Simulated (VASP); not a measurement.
# GaP (F-43m) in VASP: single point with PBE

Aim: the single point of GaP with PBE.

Everything below comes from runs of VASP 6.6.1. Logs are shortened: lines on timing, memory, paths and dates and some standing lists are left out, and cuts for length are marked.

### 1 The cell of the first run

The structure is cubic, space group F-43m (No. 216). The conventional cell has a = 5.450 Å, b = 5.450 Å, c = 5.450 Å, α = 90.00°, β = 90.00°, γ = 90.00°. Ga (site symmetry -43m) has 4 P at 2.36 Å within 3.1 Å. Within 3.1 Å of P (site symmetry -43m) lie 4 Ga at 2.36 Å.

### 2 Single point, PBE (20.24 Å³/atom)

Contents of INCAR:

```
SYSTEM = GaP
PREC = Accurate
ENCUT = 500
EDIFF = 1E-6
ISMEAR = 0
SIGMA = 0.02
LREAL = .FALSE.
LASPH = .TRUE.
NELM = 120
ALGO = Normal
ISIF = 2
LWAVE = .FALSE.
LCHARG = .FALSE.
GGA = PE
NBANDS = 16
GGA_COMPAT = .FALSE.
```

Contents of KPOINTS:

```
Automatic mesh
0
G
  8 8 8
  0 0 0
```

Contents of POSCAR:

```
GaP
1.0
    0.0000000000      2.7251704063      2.7251704063
    2.7251704063      0.0000000000      2.7251704063
    2.7251704063      2.7251704063      0.0000000000
Ga P
1 1
Direct
    0.0000000000      0.0000000000      0.0000000000
    0.2500000000      0.2500000000      0.2500000000
```

Potentials or basis: VASP PAW PBE potentials, release 64 (Ga_d, P).

Run with:

```bash
cat potpaw_PBE.64/Ga_d/POTCAR potpaw_PBE.64/P/POTCAR > POTCAR
mpirun -np 1 vasp_std > vasp.out
```

OUTCAR:

```text
SYSTEM = GaP
   PREC = Accurate
   ENCUT = 500
   EDIFF = 1E-6
   ISMEAR = 0
   LREAL = .FALSE.
   LASPH = .TRUE.
   NELM = 120
   ISIF = 2
   GGA = PE

 ion  position               nearest neighbor table
   1  0.000  0.000  0.000-   2 2.36   2 2.36   2 2.36   2 2.36
   2  0.250  0.250  0.250-   1 2.36   1 2.36   1 2.36   1 2.36

  LATTYP: Found a face centered cubic cell.
 ALAT       =     5.4503408126

  Lattice vectors:

 A1 = (   0.0000000000,   2.7251704063,   2.7251704063)
 A2 = (   2.7251704063,   0.0000000000,   2.7251704063)
 A3 = (   2.7251704063,   2.7251704063,   0.0000000000)

Analysis of symmetry for initial positions (statically):
=====================================================================
 Subroutine PRICEL returns:
 Original cell was already a primitive cell.

 Routine SETGRP: Setting up the symmetry group for a
 face centered cubic supercell.

 Subroutine GETGRP returns: Found 24 space group operations
 (whereof 24 operations were pure point group operations)
 out of a pool of 48 trial point group operations.

The static configuration has the point symmetry T_d .

Analysis of symmetry for dynamics (positions and initial velocities):
=====================================================================
 Subroutine PRICEL returns:
 Original cell was already a primitive cell.

 Routine SETGRP: Setting up the symmetry group for a
 face centered cubic supercell.

 Subroutine GETGRP returns: Found 24 space group operations
 (whereof 24 operations were pure point group operations)
 out of a pool of 48 trial point group operations.

The dynamic configuration has the point symmetry T_d .

 Subroutine INISYM returns: Found 24 space group operations
 (whereof 24 operations are pure point group operations),
 and found     1 'primitive' translations

----------------------------------------------------------------------------------------

                                     Primitive cell

  volume of cell :      40.4772

  direct lattice vectors                    reciprocal lattice vectors
     0.000000000  2.725170406  2.725170406    -0.183474765  0.183474765  0.183474765
     2.725170406  0.000000000  2.725170406     0.183474765 -0.183474765  0.183474765
     2.725170406  2.725170406  0.000000000     0.183474765  0.183474765 -0.183474765

  length of vectors
     3.853972948  3.853972948  3.853972948     0.317787615  0.317787615  0.317787615

  position of ions in fractional coordinates (direct lattice)
     0.000000000  0.000000000  0.000000000
     0.250000000  0.250000000  0.250000000

  ion indices of the primitive-cell ions
   primitive index   ion index
                 1           1
                 2           2

----------------------------------------------------------------------------------------

 KPOINTS: Automatic mesh

Automatic generation of k-mesh.
 Grid dimensions read from file:
 generate k-points for:    8    8    8

 Generating k-lattice:

  Cartesian coordinates                     Fractional coordinates (reciprocal lattice)
    -0.022934346  0.022934346  0.022934346     0.125000000  0.000000000  0.000000000
     0.022934346 -0.022934346  0.022934346     0.000000000  0.125000000  0.000000000
     0.022934346  0.022934346 -0.022934346     0.000000000  0.000000000  0.125000000

  Length of vectors
     0.039723452  0.039723452  0.039723452

  Shift w.r.t. Gamma in fractional coordinates (k-lattice)
     0.000000000  0.000000000  0.000000000

 Subroutine IBZKPT returns following result:
 ===========================================

 Found     29 irreducible k-points:

 Following reciprocal coordinates:
            Coordinates               Weight
  0.000000  0.000000  0.000000      1.000000
  0.125000  0.000000  0.000000      8.000000
  0.250000  0.000000  0.000000      8.000000
  0.375000  0.000000  0.000000      8.000000
  0.500000  0.000000  0.000000      4.000000
  0.125000  0.125000  0.000000      6.000000
[... 16 lines left out ...]
  0.500000  0.250000  0.125000     48.000000
 -0.375000  0.250000  0.125000     24.000000
 [... further k-points ...]
   k-points           NKPTS =     29   k-points in BZ     NKDIM =     29   number of bands    NBANDS=     16
   number of dos      NEDOS =    301   number of ions     NIONS =      2
   total plane-waves  NPLWV =  21952
   dimension x,y,z NGX =    28 NGY =   28 NGZ =   28
   dimension x,y,z NGXF=    56 NGYF=   56 NGZF=   56
   ions per type =               1   1
   NGX,Y,Z   is equivalent  to a cutoff of  12.08, 12.08, 12.08 a.u.
   NGXF,Y,Z  is equivalent  to a cutoff of  24.16, 24.16, 24.16 a.u.
 SYSTEM =  GaP
   PREC   = accura    normal or accurate (medium, high low for compatibility)
   ISTART =      0    job   : 0-new  1-cont  2-samecut
   ICHARG =      2    charge: 1-file 2-atom 10-const
   ISPIN  =      1    spin polarized calculation?
   LNONCOLLINEAR =      F non collinear calculations
   LSORBIT =      F    spin-orbit coupling
   LASPH  =      T    aspherical Exc in radial PAW
   ENCUT  =  500.0 eV  36.75 Ry    6.06 a.u.   7.03  7.03  7.03*2*pi/ulx,y,z
   NELM   =    120;   NELMIN=  2; NELMDL= -5     # of ELM steps
   EDIFF  = 0.1E-05   stopping-criterion for ELM
   LREAL  =      F    real-space projection
[... 7 lines left out ...]
   TEBEG  =    0.0;   TEEND  =   0.0 temperature during run
   PSTRESS=    0.0 pullay stress
   NELECT =      18.0000    total number of electrons
   NUPDOWN=      -1.0000    fix difference up-down
   EMIN   =  10.00;   EMAX   =-10.00  energy-range for DOS
   EFERMI =   0.00;   METHOD = LEGACY
   ISMEAR =     0;   SIGMA  =   0.02  broadening in eV -4-tet -1-fermi 0-gaus
   EFERMI_NEDOS =   21; number of points for ismear=-14 and -15
   IALGO  =     38    algorithm
   IMIX   =      4    mixing-type and parameters
     AMIX     =   0.40;   BMIX     =  1.00
     AMIX_MAG =   1.60;   BMIX_MAG =  1.00
  volume/ion in A,a.u.               =      20.24       136.58
  Fermi-wavevector in a.u.,A,eV,Ry     =   1.249574  2.361353 21.244618  1.561435
  Thomas-Fermi vector in A             =   2.383608
   LORBIT       =      0    0 simple, 1 ext, 2 COOP (PROOUT), +10 PAW based schemes
   GGA     = PE    functional components
   LHFCALC =     F    Hartree Fock is set to
   AEXX    =    0.0000 exact exchange contribution
   IVDW    =     0    specifies the selected vdW correction
   LEPSILON=     F    determine dielectric tensor
   LRPA    =     F    only Hartree local field effects (RPA)
 non-spin polarized calculation
 Gauss-broadening in eV      SIGMA  =   0.02
  energy-cutoff  :      500.00
  volume of cell :       40.48
 maximum number of plane-waves:      1036
   NGX = 13   NGY = 13   NGZ = 13

 number of electron      18.0000016 magnetization

 Free energy of the ion-electron system (eV)
  ---------------------------------------------------
  ext. energy  EPLUGINS =         0.00000000
  ---------------------------------------------------
  free energy    TOTEN  =        -9.11595460 eV

  energy without entropy =       -9.11595460  energy(sigma->0) =       -9.11595460

 E-fermi :   4.7759     XC(G=0):  -9.8334

 val. band max:        4.6531973960   @ k =   0.0000   0.0000   0.0000
 cond. band min:       6.2948270360   @ k =   0.3750   0.3750   0.0000
 fundamental gap:      1.6416296400
 Fermi energy:         4.7759094479

 k-point     1 :       0.0000    0.0000    0.0000
  band No.  band energies     occupation
      1      -9.8978      2.00000
      2      -9.8978      2.00000
      3      -9.8978      2.00000
      4      -9.7981      2.00000
      5      -9.7981      2.00000
      6      -7.8392      2.00000
[... 8 lines left out ...]
     15      14.4408      0.00000
     16      14.4408      0.00000

 k-point     2 :       0.1250    0.0000    0.0000
  band No.  band energies     occupation
      1      -9.9116      2.00000
      2      -9.8931      2.00000
      3      -9.8931      2.00000
      4      -9.7981      2.00000
      5      -9.7981      2.00000
      6      -7.6368      2.00000
[... 8 lines left out ...]
     15      13.8182      0.00000
     16      14.3558      0.00000

 k-point     3 :       0.2500    0.0000    0.0000
  band No.  band energies     occupation
      1      -9.9417      2.00000
      2      -9.8831      2.00000
      3      -9.8831      2.00000
      4      -9.7968      2.00000
      5      -9.7968      2.00000
      6      -7.0632      2.00000
[... 8 lines left out ...]
     15      13.6356      0.00000
     16      14.5823      0.00000

 k-point     4 :       0.3750    0.0000    0.0000
  band No.  band energies     occupation
      1      -9.9689      2.00000
      2      -9.8754      2.00000
      3      -9.8754      2.00000
      4      -9.7931      2.00000
      5      -9.7931      2.00000
      6      -6.2632      2.00000
[... 8 lines left out ...]
     15      14.8328      0.00000
     16      14.8328      0.00000

 k-point     5 :       0.5000    0.0000    0.0000
  band No.  band energies     occupation
      1      -9.9795      2.00000
      2      -9.8731      2.00000
      3      -9.8731      2.00000
      4      -9.7907      2.00000
      5      -9.7907      2.00000
      6      -5.7729      2.00000
[... 8 lines left out ...]
     15      16.3408      0.00000
     16      16.3408      0.00000

 k-point     6 :       0.1250    0.1250    0.0000
  band No.  band energies     occupation
      1      -9.9203      2.00000
      2      -9.8887      2.00000
      3      -9.8887      2.00000
      4      -9.8022      2.00000
      5      -9.7949      2.00000
      6      -7.5696      2.00000
[... 8 lines left out ...]
     15      14.6852      0.00000
     16      14.7227      0.00000

 k-point     7 :       0.2500    0.1250    0.0000
  band No.  band energies     occupation
      1      -9.9441      2.00000
      2      -9.8802      2.00000
      3      -9.8781      2.00000
      4      -9.8053      2.00000
      5      -9.7919      2.00000
      6      -7.1186      2.00000
[... 8 lines left out ...]
     15      14.6810      0.00000
     16      15.7923      0.00000

 k-point     8 :       0.3750    0.1250    0.0000
  band No.  band energies     occupation
      1      -9.9679      2.00000
      2      -9.8735      2.00000
      3      -9.8694      2.00000
      4      -9.8035      2.00000
      5      -9.7891      2.00000
      6      -6.3760      2.00000
[... 8 lines left out ...]
     15      15.5020      0.00000
     16      15.5412      0.00000

 k-point     9 :       0.5000    0.1250    0.0000
  band No.  band energies     occupation
      1      -9.9808      2.00000
      2      -9.8707      2.00000
      3      -9.8664      2.00000
      4      -9.7976      2.00000
      5      -9.7894      2.00000
      6      -5.6941      2.00000
[... 8 lines left out ...]
     15      16.3434      0.00000
     16      16.6118      0.00000
[... 172 lines left out ...]
 k-point    19 :       0.5000    0.3750    0.0000
  band No.  band energies     occupation
      1     -10.0075      2.00000
      2      -9.8421      2.00000
      3      -9.8376      2.00000
      4      -9.8267      2.00000
      5      -9.7796      2.00000
      6      -5.0898      2.00000
[... 8 lines left out ...]
     15      16.6711      0.00000
     16      17.8824      0.00000

 k-point    20 :      -0.3750    0.3750    0.0000
  band No.  band energies     occupation
      1      -9.9996      2.00000
      2      -9.8520      2.00000
      3      -9.8416      2.00000
      4      -9.8173      2.00000
      5      -9.7858      2.00000
      6      -4.9091      2.00000
[... 8 lines left out ...]
     15      15.0657      0.00000
     16      19.3543      0.00000

 k-point    21 :       0.5000    0.5000    0.0000
  band No.  band energies     occupation
      1     -10.0155      2.00000
      2      -9.8338      2.00000
      3      -9.8326      2.00000
      4      -9.8326      2.00000
      5      -9.7764      2.00000
      6      -4.8735      2.00000
[... 8 lines left out ...]
     15      17.0517      0.00000
     16      17.6523      0.00000

 k-point    22 :       0.3750    0.2500    0.1250
  band No.  band energies     occupation
      1      -9.9649      2.00000
      2      -9.8712      2.00000
      3      -9.8672      2.00000
      4      -9.8089      2.00000
      5      -9.7890      2.00000
      6      -6.5754      2.00000
[... 8 lines left out ...]
     15      15.7753      0.00000
     16      17.0772      0.00000

 k-point    23 :       0.5000    0.2500    0.1250
  band No.  band energies     occupation
      1      -9.9803      2.00000
      2      -9.8675      2.00000
      3      -9.8581      2.00000
      4      -9.8068      2.00000
      5      -9.7891      2.00000
      6      -5.8218      2.00000
[... 8 lines left out ...]
     15      16.1980      0.00000
     16      17.4882      0.00000

 k-point    24 :      -0.3750    0.2500    0.1250
  band No.  band energies     occupation
      1      -9.9860      2.00000
      2      -9.8669      2.00000
      3      -9.8549      2.00000
      4      -9.8032      2.00000
      5      -9.7908      2.00000
      6      -5.3670      2.00000
[... 8 lines left out ...]
     15      16.6585      0.00000
     16      17.1635      0.00000

 [... further k-points ...]
[... 5 lines left out ...]
  --------------------------------------------------------------------------------------
  -------------------------------------------------------------------------------------
  Total        0.6117241      0.6117241      0.6117241      0.0000000      0.0000000      0.0000000
  in kB       24.2133681     24.2133681     24.2133681      0.0000000      0.0000000      0.0000000
  external PRESSURE =      24.2133681 kB  Pullay stress =       0.0000000 kB

 VOLUME and BASIS-vectors are now :
 -----------------------------------------------------------------------------
  energy-cutoff  :      500.00
  volume of cell :       40.48
      direct lattice vectors                 reciprocal lattice vectors
     0.000000000  2.725170406  2.725170406    -0.183474765  0.183474765  0.183474765
     2.725170406  0.000000000  2.725170406     0.183474765 -0.183474765  0.183474765
     2.725170406  2.725170406  0.000000000     0.183474765  0.183474765 -0.183474765

 POSITION                                       TOTAL-FORCE (eV/Angst)
 -----------------------------------------------------------------------------------
      0.00000      0.00000      0.00000         0.000000     -0.000000      0.000000
      1.36259      1.36259      1.36259        -0.000000      0.000000     -0.000000
 -----------------------------------------------------------------------------------
    total drift:                                0.000001      0.000001      0.000001

  FREE ENERGIE OF THE ION-ELECTRON SYSTEM (eV)
  ---------------------------------------------------
  free  energy   TOTEN  =        -9.1159546026 eV

  energy  without entropy=       -9.1159546026  energy(sigma->0) =       -9.11595460
```

Wall time 13 s (1 thread of Intel Xeon 8481C, shared host); peak memory 0.16 GiB.

Results:

| Property | Result |
| --- | --- |
| Free energy | -9.1160 eV |
| Pressure | 2.4 GPa |
| Band gap on the k mesh | 1.64 eV (least direct gap 1.83 eV) |

A k mesh can miss the band edges. Expect the measured gap to be larger: semilocal functionals such as PBE lack the derivative discontinuity.
